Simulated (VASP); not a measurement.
# Al2GaAs3 (I-4m2) in VASP: a series of runs

The runs below take Al2GaAs3 through single point, relaxation of cell and atoms, with PBE.

All numbers are computed with VASP 6.6.1; they aren't measurements. Logs are shortened: lines on timing, memory, paths and dates and some standing lists are left out, and cuts for length are marked.

**1. The cell of the first run**

Symmetry: I-4m2, No. 119, tetragonal system. Conventional cell: a = 3.854 Å, b = 3.854 Å, c = 16.350 Å, α = 90.00°, β = 90.00°, γ = 90.00°. Within 3.1 Å of Al (site symmetry 2mm) lie 4 As at 2.36 Å. Ga (site symmetry -4m2) has 4 As at 2.36 Å within 3.1 Å. Within 3.1 Å of As (site symmetry 2mm) lie 2 Ga at 2.36 Å and 2 Al at 2.36 Å. As (site symmetry -4m2) has 4 Al at 2.36 Å within 3.1 Å.

**2. Single point, PBE**

Contents of INCAR:

```
SYSTEM = Al2GaAs3
PREC = Accurate ; ENCUT = 500
EDIFF = 1E-6 ; ISMEAR = 0
SIGMA = 0.1 ; LREAL = .FALSE.
LASPH = .TRUE. ; NELM = 120
ALGO = Normal ; ISIF = 2
LWAVE = .FALSE. ; LCHARG = .FALSE.
GGA = PE ; NBANDS = 26
GGA_COMPAT = .FALSE.
```

Contents of KPOINTS:

```
Automatic mesh
0
G
  6 6 6
  0 0 0
```

Contents of POSCAR:

```
Al2GaAs3
1.0
   -1.9268134300      1.9268134300      8.1747770700
    1.9268134300     -1.9268134300      8.1747770700
    1.9268134300      1.9268134300     -8.1747770700
Al Ga As
2 1 3
Direct
    0.6666666700      0.6666666700      0.0000000000
    0.3333333300      0.3333333300      0.0000000000
    0.0000000000      0.0000000000      0.0000000000
    0.9166666700      0.4166666700      0.5000000000
    0.2500000000      0.7500000000      0.5000000000
    0.5833333300      0.0833333300      0.5000000000
```

Potentials or basis: VASP PAW PBE potentials, release 64 (Al, Ga_d, As).

On the command line:

```console
$ cat potpaw_PBE.64/Al/POTCAR potpaw_PBE.64/Ga_d/POTCAR potpaw_PBE.64/As/POTCAR > POTCAR
$ mpirun -np 1 vasp_std > vasp.out
```

OUTCAR:

```text
SYSTEM = Al2GaAs3
   PREC = Accurate
   ENCUT = 500
   EDIFF = 1E-6
   ISMEAR = 0
   LREAL = .FALSE.
   LASPH = .TRUE.
   NELM = 120
   ISIF = 2
   GGA = PE

 ion  position               nearest neighbor table
   1  0.667  0.667  0.000-   5 2.36   5 2.36   6 2.36   6 2.36
   2  0.333  0.333  0.000-   5 2.36   5 2.36   4 2.36   4 2.36
   3  0.000  0.000  0.000-   6 2.36   4 2.36   6 2.36   4 2.36
   4  0.917  0.417  0.500-   3 2.36   3 2.36   2 2.36   2 2.36
   5  0.250  0.750  0.500-   2 2.36   1 2.36   2 2.36   1 2.36
   6  0.583  0.083  0.500-   3 2.36   3 2.36   1 2.36   1 2.36

  LATTYP: Found a body centered tetragonal cell.
 ALAT       =     3.8536268600
 C/A-ratio  =     4.2426406951

  Lattice vectors:

 A1 = (  -1.9268134300,   1.9268134300,   8.1747770700)
 A2 = (   1.9268134300,  -1.9268134300,   8.1747770700)
 A3 = (   1.9268134300,   1.9268134300,  -8.1747770700)

Analysis of symmetry for initial positions (statically):
=====================================================================
 Subroutine PRICEL returns:
 Original cell was already a primitive cell.

 Routine SETGRP: Setting up the symmetry group for a
 body centered tetragonal supercell.

 Subroutine GETGRP returns: Found  8 space group operations
 (whereof  8 operations were pure point group operations)
 out of a pool of 16 trial point group operations.

The static configuration has the point symmetry D_2d.

Analysis of symmetry for dynamics (positions and initial velocities):
=====================================================================
 Subroutine PRICEL returns:
 Original cell was already a primitive cell.

 Routine SETGRP: Setting up the symmetry group for a
 body centered tetragonal supercell.

 Subroutine GETGRP returns: Found  8 space group operations
 (whereof  8 operations were pure point group operations)
 out of a pool of 16 trial point group operations.

The dynamic configuration has the point symmetry D_2d.

 Subroutine INISYM returns: Found  8 space group operations
 (whereof  8 operations are pure point group operations),
 and found     1 'primitive' translations

----------------------------------------------------------------------------------------

                                     Primitive cell

  volume of cell :     121.3990

  direct lattice vectors                    reciprocal lattice vectors
    -1.926813430  1.926813430  8.174777070     0.000000000  0.259495804  0.061163747
     1.926813430 -1.926813430  8.174777070     0.259495804  0.000000000  0.061163747
     1.926813430  1.926813430 -8.174777070     0.259495804  0.259495804  0.000000000

  length of vectors
     8.616971633  8.616971633  8.616971633     0.266606595  0.266606595  0.366982485

  position of ions in fractional coordinates (direct lattice)
     0.666666670  0.666666670  0.000000000
     0.333333330  0.333333330  0.000000000
     0.000000000  0.000000000  0.000000000
     0.916666670  0.416666670  0.500000000
     0.250000000  0.750000000  0.500000000
     0.583333330  0.083333330  0.500000000

  ion indices of the primitive-cell ions
   primitive index   ion index
                 1           1
                 2           2
                 3           3
                 4           4
                 5           5
                 6           6

----------------------------------------------------------------------------------------

 KPOINTS: Automatic mesh

Automatic generation of k-mesh.
 Grid dimensions read from file:
 generate k-points for:    6    6    6

 Generating k-lattice:

  Cartesian coordinates                     Fractional coordinates (reciprocal lattice)
     0.000000000  0.043249301  0.010193958     0.166666667  0.000000000  0.000000000
     0.043249301  0.000000000  0.010193958     0.000000000  0.166666667  0.000000000
     0.043249301  0.043249301  0.000000000     0.000000000  0.000000000  0.166666667

  Length of vectors
     0.044434432  0.044434432  0.061163748

  Shift w.r.t. Gamma in fractional coordinates (k-lattice)
     0.000000000  0.000000000  0.000000000

 Subroutine IBZKPT returns following result:
 ===========================================

 Found     30 irreducible k-points:

 Following reciprocal coordinates:
            Coordinates               Weight
  0.000000  0.000000  0.000000      1.000000
  0.166667 -0.000000  0.000000      8.000000
  0.333333  0.000000 -0.000000      8.000000
  0.500000  0.000000  0.000000      4.000000
  0.166667  0.166667  0.000000      8.000000
  0.333333  0.166667 -0.000000     16.000000
[... 16 lines left out ...]
 -0.333333 -0.333333  0.166667      8.000000
 -0.166667 -0.333333  0.166667      8.000000
 [... further k-points ...]
   k-points           NKPTS =     30   k-points in BZ     NKDIM =     30   number of bands    NBANDS=     26
   number of dos      NEDOS =    301   number of ions     NIONS =      6
   total plane-waves  NPLWV = 262144
   dimension x,y,z NGX =    64 NGY =   64 NGZ =   64
[... 38 lines left out ...]
   LORBIT       =      0    0 simple, 1 ext, 2 COOP (PROOUT), +10 PAW based schemes
   GGA     = PE    functional components
   LHFCALC =     F    Hartree Fock is set to
   AEXX    =    0.0000 exact exchange contribution
   IVDW    =     0    specifies the selected vdW correction
   LEPSILON=     F    determine dielectric tensor
   LRPA    =     F    only Hartree local field effects (RPA)
 non-spin polarized calculation
 Gauss-broadening in eV      SIGMA  =   0.10
  energy-cutoff  :      500.00
  volume of cell :      121.40
 maximum number of plane-waves:      3098
   NGX = 31   NGY = 31   NGZ = 31

 number of electron      34.0000006 magnetization

 Free energy of the ion-electron system (eV)
  ---------------------------------------------------
  ext. energy  EPLUGINS =         0.00000000
  ---------------------------------------------------
  free energy    TOTEN  =       -26.23695988 eV

  energy without entropy =      -26.23695988  energy(sigma->0) =      -26.23695988

 E-fermi :   5.4358     XC(G=0):  -9.6929

 val. band max:        4.9583780163   @ k =   0.0000   0.0000   0.0000
 cond. band min:       6.1516565130   @ k =   0.5000   0.5000   0.0000
 fundamental gap:      1.1932784968
 Fermi energy:         5.4357527110

 k-point     1 :       0.0000    0.0000    0.0000
  band No.  band energies     occupation
      1      -9.8468      2.00000
      2      -9.7292      2.00000
      3      -9.7292      2.00000
      4      -9.6745      2.00000
      5      -9.6422      2.00000
      6      -7.9577      2.00000
[... 18 lines left out ...]
     25       9.1840      0.00000
     26      13.4342      0.00000

 k-point     2 :       0.1667   -0.0000    0.0000
  band No.  band energies     occupation
      1      -9.8395      2.00000
      2      -9.7461      2.00000
      3      -9.7285      2.00000
      4      -9.6702      2.00000
      5      -9.6457      2.00000
      6      -7.7205      2.00000
[... 18 lines left out ...]
     25      10.2461      0.00000
     26      11.4083      0.00000

 k-point     3 :       0.3333    0.0000   -0.0000
  band No.  band energies     occupation
      1      -9.8284      2.00000
      2      -9.7736      2.00000
      3      -9.7269      2.00000
      4      -9.6618      2.00000
      5      -9.6528      2.00000
      6      -7.0655      2.00000
[... 18 lines left out ...]
     25      10.7817      0.00000
     26      11.5184      0.00000

 k-point     4 :       0.5000    0.0000    0.0000
  band No.  band energies     occupation
      1      -9.8266      2.00000
      2      -9.7827      2.00000
      3      -9.7261      2.00000
      4      -9.6574      2.00000
      5      -9.6563      2.00000
      6      -6.3188      2.00000
[... 18 lines left out ...]
     25      10.3835      0.00000
     26      10.6623      0.00000
[... 496 lines left out ...]
      1      -9.8287      2.00000
      2      -9.7735      2.00000
      3      -9.7269      2.00000
      4      -9.6617      2.00000
      5      -9.6528      2.00000
      6      -6.9592      2.00000
[... 18 lines left out ...]
     25      11.4381      0.00000
     26      12.2108      0.00000

 k-point    23 :      -0.3333   -0.3333    0.1667
  band No.  band energies     occupation
      1      -9.8332      2.00000
      2      -9.7557      2.00000
      3      -9.7299      2.00000
      4      -9.6671      2.00000
      5      -9.6497      2.00000
      6      -7.3427      2.00000
[... 18 lines left out ...]
     25      10.7422      0.00000
     26      10.9164      0.00000

 k-point    24 :      -0.1667   -0.3333    0.1667
  band No.  band energies     occupation
      1      -9.8399      2.00000
      2      -9.7461      2.00000
      3      -9.7285      2.00000
      4      -9.6701      2.00000
      5      -9.6457      2.00000
      6      -7.6318      2.00000
[... 18 lines left out ...]
     25      10.4667      0.00000
     26      10.7516      0.00000

 [... further k-points ...]
[... 5 lines left out ...]
  --------------------------------------------------------------------------------------
  -------------------------------------------------------------------------------------
  Total       10.8207234     10.8207234     10.6419297      0.0000000      0.0000000      0.0000000
  in kB      142.8077045    142.8077045    140.4480552      0.0000000      0.0000000      0.0000000
  external PRESSURE =     142.0211547 kB  Pullay stress =       0.0000000 kB

 VOLUME and BASIS-vectors are now :
 -----------------------------------------------------------------------------
  energy-cutoff  :      500.00
  volume of cell :      121.40
      direct lattice vectors                 reciprocal lattice vectors
    -1.926813430  1.926813430  8.174777070     0.000000000  0.259495804  0.061163747
     1.926813430 -1.926813430  8.174777070     0.259495804  0.000000000  0.061163747
     1.926813430  1.926813430 -8.174777070     0.259495804  0.259495804  0.000000000

 POSITION                                       TOTAL-FORCE (eV/Angst)
 -----------------------------------------------------------------------------------
      0.00000      0.00000     10.89970        -0.000000     -0.000000     -0.028309
      0.00000      0.00000      5.44985        -0.000000     -0.000000      0.028309
      0.00000      0.00000      0.00000         0.000000      0.000000     -0.000000
      0.00000      1.92681      6.81231        -0.000000     -0.000000     -0.098103
      1.92681      0.00000      4.08739         0.000000      0.000000     -0.000000
      0.00000      1.92681      1.36246         0.000000      0.000000      0.098103
 -----------------------------------------------------------------------------------
    total drift:                                0.000000     -0.000000      0.000000

  FREE ENERGIE OF THE ION-ELECTRON SYSTEM (eV)
  ---------------------------------------------------
  free  energy   TOTEN  =       -26.2369598755 eV

  energy  without entropy=      -26.2369598755  energy(sigma->0) =      -26.23695988
```

Wall time 6.9 min (1 thread of Oxide Virtual Turin-like, shared host); peak memory 0.58 GiB.

What came out:

```
Free energy            : -26.2370 eV
Pressure               : 14.2 GPa
Largest force          : 0.098 eV/Å
Band gap on the k mesh : 1.19 eV (least direct gap 1.50 eV)
```

Forces on the atoms (eV/Å):
```
Al   0.000  0.000 -0.028
Al   0.000  0.000  0.028
Ga   0.000  0.000  0.000
As   0.000  0.000 -0.098
As   0.000  0.000  0.000
As   0.000  0.000  0.098
```

Stress tensor (GPa, compression positive):
```
14.28  0.00  0.00
 0.00 14.28  0.00
 0.00  0.00 14.04
```

Caveat: the cell stands under pressure.

**3. Single point, PBE**

This run uses another cell than the first one, of 23.55 Å³/atom.

Contents of INCAR:

```
PREC = Accurate
ENCUT = 500
EDIFF = 1E-6
ISMEAR = 0
SIGMA = 0.1
LREAL = False
LASPH = True
NELM = 120
ALGO = Normal
ISIF = 2
LWAVE = False
LCHARG = True
GGA = PE
LELF = True
LVHAR = True
NBANDS = 26
GGA_COMPAT = False
```

Contents of KPOINTS:

```
Automatic mesh
0
Gamma
  6 6 6
```

Contents of POSCAR:

```
Al2GaAs3
1.0
   -2.0291834129      2.0291834129      8.5791261360
    2.0291834129     -2.0291834129      8.5791261360
    2.0291834129      2.0291834129     -8.5791261360
Al Ga As
2 1 3
Direct
    0.6667805719      0.6667805719      0.0000000000
    0.3332194281      0.3332194281      0.0000000000
    0.0000000000      0.0000000000      0.0000000000
    0.9160887326      0.4160887326      0.5000000000
    0.2500000000      0.7500000000      0.5000000000
    0.5839112674      0.0839112674      0.5000000000
```

Potentials or basis: VASP PAW PBE potentials, release 64 (Al, Ga_d, As).

On the command line:

```console
$ cat potpaw_PBE.64/Al/POTCAR potpaw_PBE.64/Ga_d/POTCAR potpaw_PBE.64/As/POTCAR > POTCAR
$ mpirun -np 1 vasp_std > vasp.out
```

It took 11 min on 1 thread of Oxide Virtual Turin-like, shared host; peak memory 0.68 GiB.

Results (log left out):

```yaml
Free_energy: -27.0240 eV
Pressure: 0.2 GPa
Band_gap_on_the_k_mesh: 1.12 eV
```

Forces on the atoms (eV/Å):
```
Al   0.000  0.000  0.000
Al   0.000  0.000  0.000
Ga   0.000  0.000  0.000
As   0.000  0.000 -0.002
As   0.000  0.000  0.000
As   0.000  0.000  0.002
```

Levels at points of the mesh, in eV from the valence-band top:
```tsv
k point	band 15	band 16	band 17	band 18	band 19	band 20
(0.00, 0.00, 0.00)	-0.01	0.00	0.00	1.12	1.84	2.05
(0.50, 0.00, 0.00)	-0.96	-0.88	-0.84	1.55	2.85	3.02
(0.50, 0.50, 0.00)	-2.71	-2.23	-2.23	1.51	2.01	3.10
(0.50, 0.50, 0.50)	-0.91	-0.73	-0.73	1.51	1.98	2.83
```

A k mesh can miss the band edges.

**4. Relaxation of cell and atoms, PBE**

Contents of INCAR:

```
  PREC = Accurate
  ENCUT = 500
  EDIFF = 1E-7
  ISMEAR = 0
  SIGMA = 0.1
  LREAL = False
  LASPH = True
  NELM = 120
  ALGO = Normal
  ISIF = 3
  LWAVE = False
  LCHARG = False
  GGA = PE
  IBRION = 2
  NSW = 90
  EDIFFG = -0.04
  GGA_COMPAT = False
  NELMIN = 4
```

Contents of KPOINTS:

```
regular mesh
0
Gamma
  6 6 6
```

Contents of POSCAR:

```
Al2GaAs3
1.0
   -1.9268134300      1.9268134300      8.1747770700
    1.9268134300     -1.9268134300      8.1747770700
    1.9268134300      1.9268134300     -8.1747770700
Al Ga As
2 1 3
Direct
    0.6666666700      0.6666666700      0.0000000000
    0.3333333300      0.3333333300      0.0000000000
    0.0000000000      0.0000000000      0.0000000000
    0.9166666700      0.4166666700      0.5000000000
    0.2500000000      0.7500000000      0.5000000000
    0.5833333300      0.0833333300      0.5000000000
```

On the command line:

```console
$ cat potpaw_PBE.64/Al/POTCAR potpaw_PBE.64/Ga_d/POTCAR potpaw_PBE.64/As/POTCAR > POTCAR
$ mpirun -np 1 vasp_std > vasp.out
```

It took 20 min on 1 thread of Oxide Virtual Turin-like, shared host; peak memory 0.61 GiB.

It converged, with:

* Free energy: -27.0212 eV
* Relaxed volume: 23.59 Å³/atom
* Relaxed cell: a = 9.061 Å, b = 9.061 Å, c = 9.061 Å, α = 154.12°, β = 154.12°, γ = 36.93°
* Space group after relaxing (to 0.1 Å): I-4m2 (No. 119)
* Energy gained by relaxing: 130.7 meV/atom
* Ionic steps: 5
* Pressure after relaxing: 0.1 GPa
* Largest force after relaxing: 0.031 eV/Å
* Band gap on the k mesh: 1.11 eV

Forces on the atoms (eV/Å):
```
Al   0.000  0.000  0.016
Al   0.000  0.000 -0.016
Ga   0.000  0.000  0.000
As   0.000  0.000 -0.031
As   0.000  0.000  0.000
As   0.000  0.000  0.031
```

Stress tensor (GPa, compression positive):
```
0.09 0.00 0.00
0.00 0.09 0.00
0.00 0.00 0.00
```

The path:
| step | energy change (eV) | largest force (eV/Å) | pressure (GPa) | volume (Å³) |
| --- | --- | --- | --- | --- |
| 1 | 0.0000 | 0.0981 | 14.20 | 121.40 |
| 2 | -0.5449 | 0.0686 | -4.99 | 155.72 |
| 3 | -0.7839 | 0.0642 | 0.00 | 141.69 |
| 4 | -0.7836 | 0.0642 | -0.20 | 142.11 |
| 5 | -0.7842 | 0.0312 | 0.06 | 141.57 |

Final structure:
```
CELL_PARAMETERS angstrom
-2.02925 2.02925 8.59464
2.02925 -2.02925 8.59464
2.02925 2.02925 -8.59464
ATOMIC_POSITIONS crystal
Al 0.66662 0.66662 0.00000
Al 0.33338 0.33338 0.00000
Ga 0.00000 0.00000 0.00000
As 0.91631 0.41631 0.50000
As 0.25000 0.75000 0.50000
As 0.58369 0.08369 0.50000
```

Levels at points of the mesh, in eV from the valence-band top:
```
           k point  band 14  band 15  band 16  band 17  band 18  band 19  band 20  band 21
(0.00, 0.00, 0.00)    -1.81    -0.01     0.00     0.00     1.11     1.84     2.06     2.86
(0.50, 0.00, 0.00)    -0.99    -0.96    -0.88    -0.85     1.54     2.85     3.02     4.59
(0.50, 0.50, 0.00)    -2.72    -2.71    -2.23    -2.23     1.51     2.01     3.09     3.35
(0.50, 0.50, 0.50)    -0.91    -0.91    -0.73    -0.73     1.51     1.98     2.83     3.12
```

Caveat: the volume moved by over 15 % at a fixed basis, so the end points are rough. A k mesh can miss the band edges.

**5. Single point, PBE**

This run uses another cell than the first one, of 23.57 Å³/atom.

Contents of INCAR:

```
SYSTEM = Al2GaAs3
PREC = Accurate ; ENCUT = 500
EDIFF = 1E-6 ; ISMEAR = 0
SIGMA = 0.02 ; LREAL = .False.
LASPH = .True. ; NELM = 120
ALGO = Normal ; ISIF = 2
LWAVE = .False. ; LCHARG = .False.
GGA = PE ; NBANDS = 26
GGA_COMPAT = .False.
```

Contents of KPOINTS:

```
Automatic mesh
0
Gamma
  10 10 10
  0 0 0
```

Contents of POSCAR:

```
Al2GaAs3
1.0
   -2.0277636645      2.0277636645      8.5980654153
    2.0277636645     -2.0277636645      8.5980654153
    2.0277636645      2.0277636645     -8.5980654153
Al Ga As
2 1 3
Direct
    0.6667862280      0.6667862280      0.0000000000
    0.3332137720      0.3332137720      0.0000000000
    0.0000000000      0.0000000000      0.0000000000
    0.9160980797      0.4160980797      0.5000000000
    0.2500000000      0.7500000000      0.5000000000
    0.5839019203      0.0839019203      0.5000000000
```

On the command line:

```console
$ cat potpaw_PBE.64/Al/POTCAR potpaw_PBE.64/Ga_d/POTCAR potpaw_PBE.64/As/POTCAR > POTCAR
$ mpirun -np 1 vasp_std > vasp.out
```

It took 30 min on 1 thread of Oxide Virtual Turin-like, shared host; peak memory 0.87 GiB.

The run converged. Its results:

```yaml
Free_energy: -27.0389 eV
Pressure: 0.2 GPa
Band_gap_on_the_k_mesh: 1.11 eV
```

Levels at points of the mesh, in eV from the valence-band top:
```csv
k point,band 15,band 16,band 17,band 18,band 19,band 20
"(0.00, 0.00, 0.00)",-0.02,0.00,0.00,1.11,1.85,2.06
"(0.50, 0.00, 0.00)",-0.96,-0.89,-0.84,1.54,2.86,3.03
"(0.50, 0.50, 0.00)",-2.71,-2.23,-2.23,1.50,2.00,3.09
"(0.50, 0.50, 0.50)",-0.91,-0.72,-0.72,1.51,1.99,2.83
```

**6. The runs side by side**

```tsv
task	cell	k mesh	smearing	gap on the mesh (eV)	pressure (GPa)	largest force (eV/Å)
single point	a = 8.617 Å, angles 154.2, 154.2, 36.9°, 6 atoms, atomic positions A	6 × 6 × 6	gaussian 0.1 eV	1.19	14.2	0.10
single point	a = 9.046 Å, angles 154.1, 154.1, 37.0°, 6 atoms, atomic positions B	6 × 6 × 6	gaussian 0.1 eV	1.12	0.2	-
relaxation of cell and atoms	relaxed from a = 8.617 Å, angles 154.2, 154.2, 36.9°, 6 atoms, atomic positions A	6 × 6 × 6	gaussian 0.1 eV	1.11	0.1	0.03
single point	a = 9.064 Å, angles 154.1, 154.1, 36.9°, 6 atoms, atomic positions B	10 × 10 × 10	gaussian 0.02 eV	1.11	0.2	-
```

Alike in all rows: level PBE; potentials or basis VASP PAW PBE potentials, release 64 (Al, Ga_d, As); no spin polarisation; cutoff (eV) 500.

Caveats: the cell stands under pressure (at least some runs); the volume moved by over 15 % at a fixed basis, so the end points are rough (at least some runs).

Total energies depend on the potentials used, so only differences within one code and one set of settings carry meaning.
